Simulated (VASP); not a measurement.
# BiTe (Fmmm) in VASP: a series of runs

Runs on BiTe. Level: PBEsol. Tasks: single point.

Program: VASP 6.6.1. These are calculated values, not measurements. Logs are shortened: lines on timing, memory, paths and dates and some standing lists are left out, and cuts for length are marked.

## 1. The cell of the first run

It takes space group Fmmm (No. 69, orthorhombic). Conventional cell: a = 5.435 Å, b = 6.394 Å, c = 7.353 Å, α = 90.00°, β = 90.00°, γ = 90.00°. Bi (site symmetry mmm) has 6 Te at 2.72 to 3.68 Å within 3.7 Å. Te (site symmetry mmm) has 6 Bi at 2.72 to 3.68 Å within 3.7 Å.

## 2. Single point, PBEsol (strain -0.1500 x Voigt [1, -1, 0, 0, 0, 0])

Input file INCAR:

```
  PREC = Accurate
  ENCUT = 520
  EDIFF = 1E-6
  ISMEAR = 0
  SIGMA = 0.15
  LREAL = False
  LASPH = True
  NELM = 100
  ALGO = Normal
  ISIF = 2
  LWAVE = False
  LCHARG = False
  GGA = PS
  NBANDS = 18
```

Input file KPOINTS:

```
regular mesh
0
Gamma
  16 16 16
```

Input file POSCAR:

```
BiTe
1.0
    0.0000000000      3.6767269076      3.1971538327
    2.7175807578      0.0000000000      3.1971538327
    2.7175807578      3.6767269076      0.0000000000
Bi Te
1 1
Direct
    0.0000000000      0.0000000000      0.0000000000
    0.5000000000      0.5000000000      0.5000000000
```

Potentials or basis: VASP PAW PBE potentials, release 64 (Bi_d, Te).

The run is started by

```console
$ cat potpaw_PBE.64/Bi_d/POTCAR potpaw_PBE.64/Te/POTCAR > POTCAR
$ mpirun -np 1 vasp_std > vasp.out
```

OUTCAR:

```text
PREC = Accurate
   ENCUT = 520
   EDIFF = 1E-6
   ISMEAR = 0
   LREAL = False
   LASPH = True
   NELM = 100
   ISIF = 2
   GGA = PS

 ion  position               nearest neighbor table
   1  0.000  0.000  0.000-   2 2.72   2 2.72   2 3.20   2 3.20   2 3.68   2 3.68
   2  0.500  0.500  0.500-   1 2.72   1 2.72   1 3.20   1 3.20   1 3.68   1 3.68

  LATTYP: Found a face centered orthorhombic cell.
 ALAT       =     5.4351615156
 B/A-ratio  =     1.1764705882
 C/A-ratio  =     1.3529411765

  Lattice vectors:

 A1 = (   0.0000000000,   3.6767269076,  -3.1971538327)
 A2 = (   2.7175807578,   3.6767269076,   0.0000000000)
 A3 = (   2.7175807578,   0.0000000000,  -3.1971538327)

Analysis of symmetry for initial positions (statically):
=====================================================================
 Subroutine PRICEL returns:
 Original cell was already a primitive cell.

 Routine SETGRP: Setting up the symmetry group for a
 face centered orthorhombic supercell.

 Subroutine GETGRP returns: Found  8 space group operations
 (whereof  8 operations were pure point group operations)
 out of a pool of  8 trial point group operations.

The static configuration has the point symmetry D_2h.

Analysis of symmetry for dynamics (positions and initial velocities):
=====================================================================
 Subroutine PRICEL returns:
 Original cell was already a primitive cell.

 Routine SETGRP: Setting up the symmetry group for a
 face centered orthorhombic supercell.

 Subroutine GETGRP returns: Found  8 space group operations
 (whereof  8 operations were pure point group operations)
 out of a pool of  8 trial point group operations.

The dynamic configuration has the point symmetry D_2h.

 Subroutine INISYM returns: Found  8 space group operations
 (whereof  8 operations are pure point group operations),
 and found     1 'primitive' translations

----------------------------------------------------------------------------------------

                                     Primitive cell

  volume of cell :      63.8907

  direct lattice vectors                    reciprocal lattice vectors
     0.000000000  3.676726908  3.197153833    -0.183987173  0.135990519  0.156389097
     2.717580758  0.000000000  3.197153833     0.183987173 -0.135990519  0.156389097
     2.717580758  3.676726908  0.000000000     0.183987173  0.135990519 -0.156389097

  length of vectors
     4.872382721  4.196074094  4.572041768     0.277132190  0.277132190  0.277132190

  position of ions in fractional coordinates (direct lattice)
     0.000000000  0.000000000  0.000000000
     0.500000000  0.500000000  0.500000000

  ion indices of the primitive-cell ions
   primitive index   ion index
                 1           1
                 2           2

----------------------------------------------------------------------------------------

 KPOINTS: regular mesh

Automatic generation of k-mesh.
 Grid dimensions read from file:
 generate k-points for:   16   16   16

 Generating k-lattice:

  Cartesian coordinates                     Fractional coordinates (reciprocal lattice)
    -0.011499198  0.008499407  0.009774319     0.062500000  0.000000000 -0.000000000
     0.011499198 -0.008499407  0.009774319     0.000000000  0.062500000  0.000000000
     0.011499198  0.008499407 -0.009774319    -0.000000000  0.000000000  0.062500000

  Length of vectors
     0.017320762  0.017320762  0.017320762

  Shift w.r.t. Gamma in fractional coordinates (k-lattice)
     0.000000000  0.000000000  0.000000000

 Subroutine IBZKPT returns following result:
 ===========================================

 Found    621 irreducible k-points:

 Following reciprocal coordinates:
            Coordinates               Weight
  0.000000  0.000000  0.000000      1.000000
  0.062500  0.000000 -0.000000      8.000000
  0.125000  0.000000 -0.000000      8.000000
  0.187500 -0.000000  0.000000      8.000000
  0.250000  0.000000 -0.000000      8.000000
  0.312500  0.000000  0.000000      8.000000
[... 16 lines left out ...]
 -0.125000  0.062500  0.000000      8.000000
 -0.062500  0.062500  0.000000      4.000000
 [... further k-points ...]
   k-points           NKPTS =    621   k-points in BZ     NKDIM =    621   number of bands    NBANDS=     18
   number of dos      NEDOS =    301   number of ions     NIONS =      2
   total plane-waves  NPLWV =  41472
   dimension x,y,z NGX =    36 NGY =   32 NGZ =   36
   dimension x,y,z NGXF=    72 NGYF=   64 NGZF=   72
   ions per type =               1   1
   NGX,Y,Z   is equivalent  to a cutoff of  12.28, 12.68, 13.09 a.u.
   NGXF,Y,Z  is equivalent  to a cutoff of  24.57, 25.36, 26.18 a.u.
 SYSTEM =  unknown system
   PREC   = accura    normal or accurate (medium, high low for compatibility)
   ISTART =      0    job   : 0-new  1-cont  2-samecut
   ICHARG =      2    charge: 1-file 2-atom 10-const
   ISPIN  =      1    spin polarized calculation?
   LNONCOLLINEAR =      F non collinear calculations
   LSORBIT =      F    spin-orbit coupling
   LASPH  =      T    aspherical Exc in radial PAW
   ENCUT  =  520.0 eV  38.22 Ry    6.18 a.u.   9.06  7.80  8.50*2*pi/ulx,y,z
   NELM   =    100;   NELMIN=  2; NELMDL= -5     # of ELM steps
   EDIFF  = 0.1E-05   stopping-criterion for ELM
   LREAL  =      F    real-space projection
   EDIFFG = 0.1E-04   stopping-criterion for IOM
   NSW    =      0    number of steps for IOM
   IBRION =     -1    ionic relax: 0-MD 1-quasi-New 2-CG
   NFREE  =      0    steps in history (QN), initial steepest desc. (CG)
   ISIF   =      2    stress and relaxation
   ISYM   =      2    0-nonsym 1-usesym 2-fastsym
   POTIM  = 0.5000    time-step for ionic-motion
   TEBEG  =    0.0;   TEEND  =   0.0 temperature during run
   PSTRESS=    0.0 pullay stress
   NELECT =      21.0000    total number of electrons
   NUPDOWN=      -1.0000    fix difference up-down
   EMIN   =  10.00;   EMAX   =-10.00  energy-range for DOS
   EFERMI =   0.00;   METHOD = LEGACY
   ISMEAR =     0;   SIGMA  =   0.15  broadening in eV -4-tet -1-fermi 0-gaus
   EFERMI_NEDOS =   21; number of points for ismear=-14 and -15
   IALGO  =     38    algorithm
   IMIX   =      4    mixing-type and parameters
     AMIX     =   0.40;   BMIX     =  1.00
     AMIX_MAG =   1.60;   BMIX_MAG =  1.00
  volume/ion in A,a.u.               =      31.95       215.58
  Fermi-wavevector in a.u.,A,eV,Ry     =   1.129801  2.135015 17.367176  1.276451
  Thomas-Fermi vector in A             =   2.266496
   LORBIT       =      0    0 simple, 1 ext, 2 COOP (PROOUT), +10 PAW based schemes
   GGA     = PS    functional components
   LHFCALC =     F    Hartree Fock is set to
   AEXX    =    0.0000 exact exchange contribution
   IVDW    =     0    specifies the selected vdW correction
   LEPSILON=     F    determine dielectric tensor
   LRPA    =     F    only Hartree local field effects (RPA)
 non-spin polarized calculation
 Gauss-broadening in eV      SIGMA  =   0.15
  energy-cutoff  :      520.00
  volume of cell :       63.89
 maximum number of plane-waves:      1748
   NGX = 19   NGY = 15   NGZ = 17

 number of electron      21.0000002 magnetization

 Free energy of the ion-electron system (eV)
  ---------------------------------------------------
  ext. energy  EPLUGINS =         0.00000000
  ---------------------------------------------------
  free energy    TOTEN  =        -6.91335156 eV

  energy without entropy =       -6.89373736  energy(sigma->0) =       -6.90354446

 E-fermi :   6.9941     XC(G=0):  -9.7640

 val. band max:        6.9937467825   @ k =   0.2500   0.1875  -0.0000
 cond. band min:       6.9941064883   @ k =   0.3750   0.2500  -0.0000
 fundamental gap:      0.0003597059
 Fermi energy:         6.9940736143

 k-point     1 :       0.0000    0.0000    0.0000
  band No.  band energies     occupation
      1     -16.1413      2.00000
      2     -16.0575      2.00000
      3     -15.9866      2.00000
      4     -15.9477      2.00000
      5     -15.9320      2.00000
      6      -7.3016      2.00000
[... 10 lines left out ...]
     17      13.4372      0.00000
     18      13.8627      0.00000

 k-point     2 :       0.0625    0.0000   -0.0000
  band No.  band energies     occupation
      1     -16.1418      2.00000
      2     -16.0569      2.00000
      3     -15.9866      2.00000
      4     -15.9474      2.00000
      5     -15.9320      2.00000
      6      -7.2637      2.00000
[... 10 lines left out ...]
     17      13.6219      0.00000
     18      13.8220      0.00000

 k-point     3 :       0.1250    0.0000   -0.0000
  band No.  band energies     occupation
      1     -16.1434      2.00000
      2     -16.0554      2.00000
      3     -15.9865      2.00000
      4     -15.9464      2.00000
      5     -15.9323      2.00000
      6      -7.1503      2.00000
[... 10 lines left out ...]
     17      13.0637      0.00000
     18      14.2470      0.00000

 k-point     4 :       0.1875   -0.0000    0.0000
  band No.  band energies     occupation
      1     -16.1457      2.00000
      2     -16.0532      2.00000
      3     -15.9865      2.00000
      4     -15.9449      2.00000
      5     -15.9326      2.00000
      6      -6.9619      2.00000
[... 375 lines left out ...]
      4     -15.9444      2.00000
      5     -15.9329      2.00000
      6      -6.8420      2.00000
[... 10 lines left out ...]
     17      13.8388      0.00000
     18      14.5284      0.00000

 k-point    23 :      -0.1250    0.0625    0.0000
  band No.  band energies     occupation
      1     -16.1438      2.00000
      2     -16.0552      2.00000
      3     -15.9862      2.00000
      4     -15.9460      2.00000
      5     -15.9325      2.00000
      6      -7.0578      2.00000
[... 10 lines left out ...]
     17      13.2219      0.00000
     18      13.8586      0.00000

 k-point    24 :      -0.0625    0.0625    0.0000
  band No.  band energies     occupation
      1     -16.1423      2.00000
      2     -16.0566      2.00000
      3     -15.9863      2.00000
      4     -15.9470      2.00000
      5     -15.9322      2.00000
      6      -7.1985      2.00000
[... 10 lines left out ...]
     17      12.9863      0.00000
     18      13.5609      0.00000

 [... further k-points ...]
[... 5 lines left out ...]
  --------------------------------------------------------------------------------------
  -------------------------------------------------------------------------------------
  Total       14.1485775     -1.4135319     -0.2795640      0.0000000      0.0000000      0.0000000
  in kB      354.8019522    -35.4469480     -7.0105891      0.0000000      0.0000000      0.0000000
  external PRESSURE =     104.1148050 kB  Pullay stress =       0.0000000 kB

 VOLUME and BASIS-vectors are now :
 -----------------------------------------------------------------------------
  energy-cutoff  :      520.00
  volume of cell :       63.89
      direct lattice vectors                 reciprocal lattice vectors
     0.000000000  3.676726908  3.197153833    -0.183987173  0.135990519  0.156389097
     2.717580758  0.000000000  3.197153833     0.183987173 -0.135990519  0.156389097
     2.717580758  3.676726908  0.000000000     0.183987173  0.135990519 -0.156389097

 POSITION                                       TOTAL-FORCE (eV/Angst)
 -----------------------------------------------------------------------------------
      0.00000      0.00000      0.00000         0.000000      0.000000      0.000000
      2.71758      3.67673      3.19715        -0.000000      0.000000     -0.000000
 -----------------------------------------------------------------------------------
    total drift:                               -0.000000      0.000000      0.000000

  FREE ENERGIE OF THE ION-ELECTRON SYSTEM (eV)
  ---------------------------------------------------
  free  energy   TOTEN  =        -6.9133515621 eV

  energy  without entropy=       -6.8937373620  energy(sigma->0) =       -6.90354446
```

Run time: 3.4 min. Hardware: 1 thread of Intel Xeon 6975P-C (Granite Rapids), shared host; peak memory 0.77 GiB.

What came out:

| Item | Value |
| --- | --- |
| Free energy | -6.9134 eV |
| Pressure | 10.4 GPa |
| Band gap on the k mesh | zero (an odd number of electrons rules out a gap without spin polarisation) |

Levels at points of the mesh, in eV from the Fermi level:
```tsv
k point	band 8	band 9	band 10	band 11	band 12	band 13
(0.00, 0.00, 0.00)	-4.66	-2.18	-1.62	0.44	1.83	3.64
(0.50, 0.00, 0.00)	-2.33	-2.02	-1.34	-0.87	0.05	0.99
(0.50, 0.50, 0.00)	-6.21	-6.02	-2.14	0.77	2.66	5.72
(0.50, 0.00, 0.50)	-5.61	-5.21	-2.83	2.39	2.65	4.02
(0.00, 0.50, 0.50)	-6.67	-5.41	-3.77	1.90	2.53	5.26
```

Caveat: the cell differs from its parent crystal (strain -0.1500 x Voigt [1, -1, 0, 0, 0, 0]); the stress differs along the axes, from -4 to 35 GPa; the PAW data sets were made with another functional, which shifts forces and pressure a little; spin-orbit coupling is left out, which moves the levels of the heavy elements; an odd number of electrons without spin polarisation forces a metal; a magnetic or distorted state may lie lower.

## 3. Single point, PBEsol (strain +0.1312 x Voigt [1, -1, 0, 0, 0, 0])

Input file INCAR:

```
ALGO = Normal
EDIFF = 1E-7
ENCUT = 520
GGA = PS
ISIF = 2
ISMEAR = 0
LASPH = True
LCHARG = False
LREAL = False
LWAVE = False
NBANDS = 18
NELM = 100
PREC = Accurate
SIGMA = 0.15
```

Input file KPOINTS:

```
k-points
0
Gamma
  16 16 16
```

Input file POSCAR:

```
BiTe
1.0
    0.0000000000      2.7776872498      3.1971538327
    3.6166204156      0.0000000000      3.1971538327
    3.6166204156      2.7776872498      0.0000000000
Bi Te
1 1
Direct
    0.0000000000      0.0000000000      0.0000000000
    0.5000000000      0.5000000000      0.5000000000
```

Potentials or basis: VASP PAW PBE potentials, release 64 (Bi_d, Te).

The run is started by

```console
$ cat potpaw_PBE.64/Bi_d/POTCAR potpaw_PBE.64/Te/POTCAR > POTCAR
$ mpirun -np 1 vasp_std > vasp.out
```

It took 3.6 min on 1 thread of Intel Xeon 6975P-C (Granite Rapids), shared host; peak memory 0.77 GiB.

It converged, with:

```
Free energy            : -7.2220 eV
Pressure               : 7.8 GPa
Band gap on the k mesh : zero (an odd number of electrons rules out a gap without spin polarisation)
```

Stress tensor (GPa, compression positive):
```
-4.40  0.00  0.00
 0.00 28.46  0.00
 0.00  0.00 -0.63
```

Levels at points of the mesh, in eV from the Fermi level:
```
           k point  band 8  band 9  band 10  band 11  band 12  band 13
(0.00, 0.00, 0.00)   -4.39   -2.26    -1.46     0.34     1.93     3.91
(0.50, 0.00, 0.00)   -2.27   -1.98    -1.29    -0.83    -0.28     0.67
(0.50, 0.50, 0.00)   -6.12   -5.79    -2.37     1.07     2.53     5.62
(0.50, 0.00, 0.50)   -6.53   -5.24    -3.77     1.91     2.57     5.06
(0.00, 0.50, 0.50)   -5.61   -5.03    -3.00     2.55     2.59     4.07
```

Caveat: the cell differs from its parent crystal (strain +0.1312 x Voigt [1, -1, 0, 0, 0, 0]); the stress differs along the axes, from -4 to 28 GPa; the PAW data sets were made with another functional, which shifts forces and pressure a little; spin-orbit coupling is left out, which moves the levels of the heavy elements; an odd number of electrons without spin polarisation forces a metal; a magnetic or distorted state may lie lower.
